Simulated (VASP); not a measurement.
# NbTe in VASP: notebook

NbTe is run at these levels: PBEsol-based global hybrid with 25 % exact exchange, PBE; tasks: single point.

Program: VASP 6.6.1. These are calculated values, not measurements. Logs are shortened: lines on timing, memory, paths and dates and some standing lists are left out, and cuts for length are marked.

## 1. The cell of the first run

It takes space group Pm-3m (No. 221, cubic). Conventional cell: a = 3.426 Å, b = 3.426 Å, c = 3.426 Å, α = 90.00°, β = 90.00°, γ = 90.00°. Nb (site symmetry m-3m) has 8 Te at 2.97 Å and 6 Nb at 3.43 Å within 3.9 Å. Te (site symmetry m-3m) has 8 Nb at 2.97 Å and 6 Te at 3.43 Å within 3.9 Å.

## 2. Single point, PBEsol-based global hybrid with 25 % exact exchange

POSCAR

```
NbTe
1.0
    3.4257000000      0.0000000000      0.0000000000
    0.0000000000      3.4257000000      0.0000000000
    0.0000000000      0.0000000000      3.4257000000
Nb Te
1 1
Direct
    0.5000000000      0.5000000000      0.5000000000
    0.0000000000      0.0000000000      0.0000000000
```

INCAR.step1

```
SYSTEM = NbTe
  PREC = Accurate
  ENCUT = 400
  EDIFF = 1E-5
  ISMEAR = -1
  SIGMA = 0.05
  LREAL = .False.
  LASPH = .True.
  NELM = 120
  ALGO = Normal
  ISIF = 2
  LWAVE = .True.
  GGA = PE
  NBANDS = 16
  GGA_COMPAT = .False.
```

INCAR.step2

```
SYSTEM = NbTe
  PREC = Accurate
  ENCUT = 400
  EDIFF = 1E-6
  ISMEAR = -1
  SIGMA = 0.05
  LREAL = .False.
  LASPH = .True.
  NELM = 120
  ALGO = Normal
  ISIF = 2
  LWAVE = .False.
  LCHARG = .True.
  GGA = PS
  LHFCALC = .True.
  AEXX = 0.25
  PRECFOCK = Normal
  LELF = .True.
  LVHAR = .True.
  ISTART = 1
  NBANDS = 16
  GGA_COMPAT = .False.
```

KPOINTS

```
regular mesh
0
Gamma
  4 4 4
  0 0 0
```

Potentials or basis: VASP PAW PBE potentials, release 64 (Nb_sv, Te).

The run is started by

```bash
cat potpaw_PBE.64/Nb_sv/POTCAR potpaw_PBE.64/Te/POTCAR > POTCAR
cp INCAR.step1 INCAR
mpirun -np 1 vasp_std > vasp.out
cp INCAR.step2 INCAR
mpirun -np 1 vasp_std > vasp.out
```

OUTCAR:

```text
SYSTEM = NbTe
   PREC = Accurate
   ENCUT = 400
   EDIFF = 1E-6
   ISMEAR = -1
   LREAL = .False.
   LASPH = .True.
   NELM = 120
   ISIF = 2
   GGA = PS
   LHFCALC = .True.
   AEXX = 0.25
   PRECFOCK = Normal
   ISTART = 1

 ion  position               nearest neighbor table
   1  0.500  0.500  0.500-   2 2.97   2 2.97   2 2.97   2 2.97   2 2.97   2 2.97   2 2.97   2 2.97

   2  0.000  0.000  0.000-   1 2.97   1 2.97   1 2.97   1 2.97   1 2.97   1 2.97   1 2.97   1 2.97

  LATTYP: Found a simple cubic cell.
 ALAT       =     3.4257000000

  Lattice vectors:

 A1 = (   3.4257000000,   0.0000000000,   0.0000000000)
 A2 = (   0.0000000000,   3.4257000000,   0.0000000000)
 A3 = (   0.0000000000,   0.0000000000,   3.4257000000)

Analysis of symmetry for initial positions (statically):
=====================================================================
 Subroutine PRICEL returns:
 Original cell was already a primitive cell.

 Routine SETGRP: Setting up the symmetry group for a
 simple cubic supercell.

 Subroutine GETGRP returns: Found 48 space group operations
 (whereof 48 operations were pure point group operations)
 out of a pool of 48 trial point group operations.

The static configuration has the point symmetry O_h .

Analysis of symmetry for dynamics (positions and initial velocities):
=====================================================================
 Subroutine PRICEL returns:
 Original cell was already a primitive cell.

 Routine SETGRP: Setting up the symmetry group for a
 simple cubic supercell.

 Subroutine GETGRP returns: Found 48 space group operations
 (whereof 48 operations were pure point group operations)
 out of a pool of 48 trial point group operations.

The dynamic configuration has the point symmetry O_h .

 Subroutine INISYM returns: Found 48 space group operations
 (whereof 48 operations are pure point group operations),
 and found     1 'primitive' translations

----------------------------------------------------------------------------------------

                                     Primitive cell

  volume of cell :      40.2020

  direct lattice vectors                    reciprocal lattice vectors
     3.425700000  0.000000000  0.000000000     0.291911142  0.000000000  0.000000000
     0.000000000  3.425700000  0.000000000     0.000000000  0.291911142  0.000000000
     0.000000000  0.000000000  3.425700000     0.000000000  0.000000000  0.291911142

  length of vectors
     3.425700000  3.425700000  3.425700000     0.291911142  0.291911142  0.291911142

  position of ions in fractional coordinates (direct lattice)
     0.500000000  0.500000000  0.500000000
     0.000000000  0.000000000  0.000000000

  ion indices of the primitive-cell ions
   primitive index   ion index
                 1           1
                 2           2

----------------------------------------------------------------------------------------

 KPOINTS: regular mesh

Automatic generation of k-mesh.
 Grid dimensions read from file:
 generate k-points for:    4    4    4

 Generating k-lattice:

  Cartesian coordinates                     Fractional coordinates (reciprocal lattice)
     0.072977786  0.000000000  0.000000000     0.250000000  0.000000000  0.000000000
     0.000000000  0.072977786  0.000000000     0.000000000  0.250000000  0.000000000
     0.000000000  0.000000000  0.072977786     0.000000000  0.000000000  0.250000000

  Length of vectors
     0.072977786  0.072977786  0.072977786

  Shift w.r.t. Gamma in fractional coordinates (k-lattice)
     0.000000000  0.000000000  0.000000000

 Subroutine IBZKPT returns following result:
 ===========================================

 Found     10 irreducible k-points:

 Following reciprocal coordinates:
            Coordinates               Weight
  0.000000  0.000000  0.000000      1.000000
  0.250000  0.000000  0.000000      6.000000
  0.500000  0.000000  0.000000      3.000000
  0.250000  0.250000  0.000000     12.000000
  0.500000  0.250000  0.000000     12.000000
  0.500000  0.500000  0.000000      3.000000
  0.250000  0.250000  0.250000      8.000000
  0.500000  0.250000  0.250000     12.000000
  0.500000  0.500000  0.250000      6.000000
  0.500000  0.500000  0.500000      1.000000
   k-points           NKPTS =     10   k-points in BZ     NKDIM =     64   number of bands    NBANDS=     16
   number of dos      NEDOS =    301   number of ions     NIONS =      2
   total plane-waves  NPLWV =  13824
   dimension x,y,z NGX =    24 NGY =   24 NGZ =   24
   dimension x,y,z NGXF=    48 NGYF=   48 NGZF=   48
   ions per type =               1   1
   NGX,Y,Z   is equivalent  to a cutoff of  11.65, 11.65, 11.65 a.u.
   NGXF,Y,Z  is equivalent  to a cutoff of  23.29, 23.29, 23.29 a.u.
 SYSTEM =  NbTe
   PREC   = accura    normal or accurate (medium, high low for compatibility)
   ISTART =      1    job   : 0-new  1-cont  2-samecut
   ICHARG =      0    charge: 1-file 2-atom 10-const
   ISPIN  =      1    spin polarized calculation?
   LNONCOLLINEAR =      F non collinear calculations
   LSORBIT =      F    spin-orbit coupling
   LASPH  =      T    aspherical Exc in radial PAW
   ENCUT  =  400.0 eV  29.40 Ry    5.42 a.u.   5.59  5.59  5.59*2*pi/ulx,y,z
   NELM   =    120;   NELMIN=  2; NELMDL=  0     # of ELM steps
   EDIFF  = 0.1E-05   stopping-criterion for ELM
   LREAL  =      F    real-space projection
   EDIFFG = 0.1E-04   stopping-criterion for IOM
   NSW    =      0    number of steps for IOM
   IBRION =     -1    ionic relax: 0-MD 1-quasi-New 2-CG
   NFREE  =      0    steps in history (QN), initial steepest desc. (CG)
   ISIF   =      2    stress and relaxation
   ISYM   =      3    0-nonsym 1-usesym 2-fastsym
   POTIM  = 0.5000    time-step for ionic-motion
   TEBEG  =    0.0;   TEEND  =   0.0 temperature during run
   PSTRESS=    0.0 pullay stress
   NELECT =      19.0000    total number of electrons
   NUPDOWN=      -1.0000    fix difference up-down
   EMIN   =  10.00;   EMAX   =-10.00  energy-range for DOS
   EFERMI =   0.00;   METHOD = LEGACY
   ISMEAR =    -1;   SIGMA  =   0.05  broadening in eV -4-tet -1-fermi 0-gaus
   EFERMI_NEDOS =   21; number of points for ismear=-14 and -15
   IALGO  =     38    algorithm
   IMIX   =      1    mixing-type and parameters
     AMIX     =   0.40;   BMIX     =  1.00
     AMIX_MAG =   1.60;   BMIX_MAG =  1.00
  volume/ion in A,a.u.               =      20.10       135.65
  Fermi-wavevector in a.u.,A,eV,Ry     =   1.275195  2.409770 22.124747  1.626123
  Thomas-Fermi vector in A             =   2.407921
   LORBIT       =      0    0 simple, 1 ext, 2 COOP (PROOUT), +10 PAW based schemes
   GGA     = PS    functional components
   LHFCALC =     T    Hartree Fock is set to
   PRECFOCK=normal    Normal, Fast or Accurate (Low or Medium for compatibility)
   ENCUT4O =  -1.0   cutoff for four orbital integrals eV
   NKREDX  =     1    reduce k-point grid by
   NKREDY  =     1    reduce k-point grid by
   NKREDZ  =     1    reduce k-point grid by
   AEXX    =    0.2500 exact exchange contribution
   HFSCREEN=    0.0000 screening length (either q_TF or 0.3 A-1)
   HFSCREENC=   0.0000 screening length for correlation (either q_TF or 0.3 A-1)
   ENCUTFOCK=  -1.0 apply spherical cutoff to Coloumb kernel
   IVDW    =     0    specifies the selected vdW correction
   LEPSILON=     F    determine dielectric tensor
   LRPA    =     F    only Hartree local field effects (RPA)
 non-spin polarized calculation
  energy-cutoff  :      400.00
  volume of cell :       40.20
 maximum number of plane-waves:       743
 NGX is ok and might be reduce to    24

 number of electron      19.0000003 magnetization

 Free energy of the ion-electron system (eV)
  ---------------------------------------------------
  ext. energy  EPLUGINS =         0.00000000
  ---------------------------------------------------
  free energy    TOTEN  =       -18.74864239 eV

  energy without entropy =      -18.74818778  energy(sigma->0) =      -18.74841508

 E-fermi :  12.3813     XC(G=0):  -9.3684

 val. band max:       12.1311294823   @ k =   0.5000   0.5000   0.0000
 cond. band min:      12.7511414290   @ k =   0.2500   0.2500   0.0000
 fundamental gap:      0.6200119467
 Fermi energy:        12.3812760120

 k-point     1 :       0.0000    0.0000    0.0000
  band No.  band energies     occupation
      1     -47.9306      2.00000
      2     -22.5180      2.00000
      3     -22.5180      2.00000
      4     -22.5180      2.00000
      5      -4.4562      2.00000
      6       8.1751      2.00000
[... 8 lines left out ...]
     15      21.1902      0.00000
     16      21.1902      0.00000

 k-point     2 :       0.2500    0.0000    0.0000
  band No.  band energies     occupation
      1     -47.9232      2.00000
      2     -22.6377      2.00000
      3     -22.5016      2.00000
      4     -22.5016      2.00000
      5      -3.6683      2.00000
      6       5.1779      2.00000
[... 8 lines left out ...]
     15      18.8386      0.00000
     16      23.5434      0.00000

 k-point     3 :       0.5000    0.0000    0.0000
  band No.  band energies     occupation
      1     -47.9159      2.00000
      2     -22.7573      2.00000
      3     -22.4864      2.00000
      4     -22.4864      2.00000
      5      -2.4823      2.00000
      6       2.5576      2.00000
[... 8 lines left out ...]
     15      18.0382      0.00000
     16      20.1762      0.00000

 k-point     4 :       0.2500    0.2500    0.0000
  band No.  band energies     occupation
      1     -47.9157      2.00000
      2     -22.6231      2.00000
      3     -22.6206      2.00000
      4     -22.4898      2.00000
      5      -3.0490      2.00000
      6       5.3642      2.00000
[... 8 lines left out ...]
     15      20.7965      0.00000
     16      22.7933      0.00000
[... 58 lines left out ...]
 k-point     8 :       0.5000    0.2500    0.2500
  band No.  band energies     occupation
      1     -47.9006      2.00000
      2     -22.7240      2.00000
      3     -22.5959      2.00000
      4     -22.5879      2.00000
      5      -1.7401      2.00000
      6       4.1113      2.00000
[... 8 lines left out ...]
     15      19.1789      0.00000
     16      20.2664      0.00000

 k-point     9 :       0.5000    0.5000    0.2500
  band No.  band energies     occupation
      1     -47.8930      2.00000
      2     -22.7067      2.00000
      3     -22.7067      2.00000
      4     -22.5790      2.00000
      5      -1.1229      2.00000
      6       4.6476      2.00000
[... 8 lines left out ...]
     15      19.8110      0.00000
     16      19.8110      0.00000

 k-point    10 :       0.5000    0.5000    0.5000
  band No.  band energies     occupation
      1     -47.8856      2.00000
      2     -22.6894      2.00000
      3     -22.6894      2.00000
      4     -22.6894      2.00000
      5       0.1364      2.00000
      6       4.2102      2.00000
[... 8 lines left out ...]
     15      17.8782      0.00000
     16      17.8782      0.00000

------------------------ aborting loop because EDIFF is reached ----------------------------------------

  FORCE on cell =-STRESS in cart. coord.  units (eV):
  Direction    XX          YY          ZZ          XY          YZ          ZX
  --------------------------------------------------------------------------------------
  -------------------------------------------------------------------------------------
  Total       -2.0265794     -2.0265794     -2.0265794     -0.0000000     -0.0000000     -0.0000000
  in kB      -80.7655631    -80.7655631    -80.7655631     -0.0000000     -0.0000000     -0.0000000
  external PRESSURE =     -80.7655631 kB  Pullay stress =       0.0000000 kB

 VOLUME and BASIS-vectors are now :
 -----------------------------------------------------------------------------
  energy-cutoff  :      400.00
  volume of cell :       40.20
      direct lattice vectors                 reciprocal lattice vectors
     3.425700000  0.000000000  0.000000000     0.291911142  0.000000000  0.000000000
     0.000000000  3.425700000  0.000000000     0.000000000  0.291911142  0.000000000
     0.000000000  0.000000000  3.425700000     0.000000000  0.000000000  0.291911142

 POSITION                                       TOTAL-FORCE (eV/Angst)
 -----------------------------------------------------------------------------------
      1.71285      1.71285      1.71285         0.000000      0.000000      0.000000
      0.00000      0.00000      0.00000         0.000000      0.000000      0.000000
 -----------------------------------------------------------------------------------
    total drift:                                0.000003      0.000002      0.000002

  FREE ENERGIE OF THE ION-ELECTRON SYSTEM (eV)
  ---------------------------------------------------
  free  energy   TOTEN  =       -18.7486423860 eV

  energy  without entropy=      -18.7481877815  energy(sigma->0) =      -18.74841508
```

Wall time 5.2 min (1 thread of Intel Xeon (Emerald Rapids), shared host); peak memory 0.15 GiB.

Results:

| Item | Value |
| --- | --- |
| Free energy | -18.7486 eV |
| Pressure | -8.1 GPa |
| Band gap on the k mesh | zero (an odd number of electrons rules out a gap without spin polarisation) |

Caveat: the k points lie up to 0.46 Å⁻¹ apart, too coarse for converged energies and pressures of a metal; the PAW data sets were made with another functional, which shifts forces and pressure a little; spin-orbit coupling is left out, which moves the levels of the heavy elements; an odd number of electrons without spin polarisation forces a metal; a magnetic or distorted state may lie lower.

## 3. Single point, PBE

This run uses another cell than the first one, of 19.31 Å³/atom.

INCAR

```
PREC     = Accurate       # precision mode
ENCUT    = 500            # plane-wave cutoff, eV
EDIFF    = 1E-6           # SCF threshold, eV
ISMEAR   = -1             # smearing method
SIGMA    = 0.05           # smearing width, eV
LREAL    = False          # projectors in reciprocal space
LASPH    = True           # aspherical terms in the spheres
NELM     = 120            # most SCF steps
ALGO     = Normal         # electronic algorithm
ISIF     = 2              # what is computed and relaxed
LWAVE    = False          # write WAVECAR
LCHARG   = False          # write CHGCAR
GGA      = PE             # functional
NBANDS   = 16             # bands
GGA_COMPAT= False
```

KPOINTS

```
regular mesh
0
Gamma
  7 7 7
```

POSCAR

```
NbTe
1.0
    3.3571860000      0.0000000000      0.0000000000
    0.0000000000      3.3571860000      0.0000000000
    0.0000000000      0.0000000000      3.4257000000
Nb Te
1 1
Direct
    0.5000000000      0.5000000000      0.5000000000
    0.0000000000      0.0000000000      0.0000000000
```

Potentials or basis: VASP PAW PBE potentials, release 64 (Nb_sv, Te).

The run is started by

```bash
cat potpaw_PBE.64/Nb_sv/POTCAR potpaw_PBE.64/Te/POTCAR > POTCAR
mpirun -np 1 vasp_std > vasp.out
```

OUTCAR:

```text
PREC = Accurate
   ENCUT = 500
   EDIFF = 1E-6
   ISMEAR = -1
   LREAL = False
   LASPH = True
   NELM = 120
   ISIF = 2
   GGA = PE

 ion  position               nearest neighbor table
   1  0.500  0.500  0.500-   2 2.93   2 2.93   2 2.93   2 2.93   2 2.93   2 2.93   2 2.93   2 2.93

   2  0.000  0.000  0.000-   1 2.93   1 2.93   1 2.93   1 2.93   1 2.93   1 2.93   1 2.93   1 2.93

  LATTYP: Found a simple tetragonal cell.
 ALAT       =     3.3571860000
 C/A-ratio  =     1.0204081633

  Lattice vectors:
[... 192 lines left out ...]
      6       9.8355      2.00000
[... 433 lines left out ...]
      3     -18.6592      2.00000
      4     -18.5000      2.00000
      5       0.1428      2.00000
      6       5.9153      2.00000
[... 8 lines left out ...]
     15      19.6166      0.00000
     16      22.8906      0.00000

 [... further k-points ...]
[... 5 lines left out ...]
  --------------------------------------------------------------------------------------
  -------------------------------------------------------------------------------------
  Total        1.5968860      1.5968860      0.8576291      0.0000000     -0.0000000      0.0000000
  in kB       66.2650236     66.2650236     35.5885216      0.0000000     -0.0000000      0.0000000
  external PRESSURE =      56.0395229 kB  Pullay stress =       0.0000000 kB

 VOLUME and BASIS-vectors are now :
 -----------------------------------------------------------------------------
  energy-cutoff  :      500.00
  volume of cell :       38.61
      direct lattice vectors                 reciprocal lattice vectors
     3.357186000  0.000000000  0.000000000     0.297868512  0.000000000  0.000000000
     0.000000000  3.357186000  0.000000000     0.000000000  0.297868512  0.000000000
     0.000000000  0.000000000  3.425700000     0.000000000  0.000000000  0.291911142

 POSITION                                       TOTAL-FORCE (eV/Angst)
 -----------------------------------------------------------------------------------
      1.67859      1.67859      1.71285         0.000000      0.000000      0.000000
      0.00000      0.00000      0.00000         0.000000      0.000000      0.000000
 -----------------------------------------------------------------------------------
    total drift:                                0.000000     -0.000000     -0.000000

  FREE ENERGIE OF THE ION-ELECTRON SYSTEM (eV)
  ---------------------------------------------------
  free  energy   TOTEN  =       -13.4939650970 eV

  energy  without entropy=      -13.4743124965  energy(sigma->0) =      -13.48413880
```

OSZICAR:

```text
N       E                     dE             d eps       ncg     rms          rms(c)
DAV:   1     0.146780627816E+03    0.14678E+03   -0.92718E+03  1288   0.105E+03
DAV:   2    -0.457078439213E+01   -0.15135E+03   -0.14732E+03  1624   0.365E+02
DAV:   3    -0.137260841242E+02   -0.91553E+01   -0.90238E+01  2440   0.674E+01
DAV:   4    -0.139158526591E+02   -0.18977E+00   -0.18965E+00  1416   0.908E+00
DAV:   5    -0.139221745993E+02   -0.63219E-02   -0.63213E-02  2080   0.166E+00    0.881E+00
DAV:   6    -0.135260433532E+02    0.39613E+00   -0.12540E+00  1848   0.986E+00    0.454E+00
DAV:   7    -0.135008325971E+02    0.25211E-01   -0.76351E-02  1504   0.187E+00    0.208E+00
DAV:   8    -0.134938603980E+02    0.69722E-02   -0.24978E-02  1840   0.129E+00    0.356E-01
DAV:   9    -0.134939323487E+02   -0.71951E-04   -0.14587E-03  1704   0.289E-01    0.224E-01
DAV:  10    -0.134939709664E+02   -0.38618E-04   -0.39585E-04  1736   0.206E-01    0.142E-02
DAV:  11    -0.134939662020E+02    0.47645E-05   -0.25907E-05  1872   0.504E-02    0.117E-02
DAV:  12    -0.134939649212E+02    0.12808E-05   -0.90979E-07  1120   0.122E-02    0.268E-03
DAV:  13    -0.134939650970E+02   -0.17578E-06   -0.12525E-07   824   0.464E-03
   1 F= -.13493965E+02 E0= -.13484139E+02  d E =-.196526E-01
```

Run time: 15 s. Hardware: 1 thread of Intel Xeon 8481C, shared host; peak memory 0.16 GiB.

Results:

```yaml
Free_energy: -13.4940 eV
Pressure: 5.6 GPa
Band_gap_on_the_k_mesh: zero (an odd number of electrons rules out a gap without spin polarisation)
```

Caveat: the cell stands under pressure; spin-orbit coupling is left out, which moves the levels of the heavy elements; an odd number of electrons without spin polarisation forces a metal; a magnetic or distorted state may lie lower.

The gap in the log of VASP goes by the Fermi energy; the results here count the filled bands.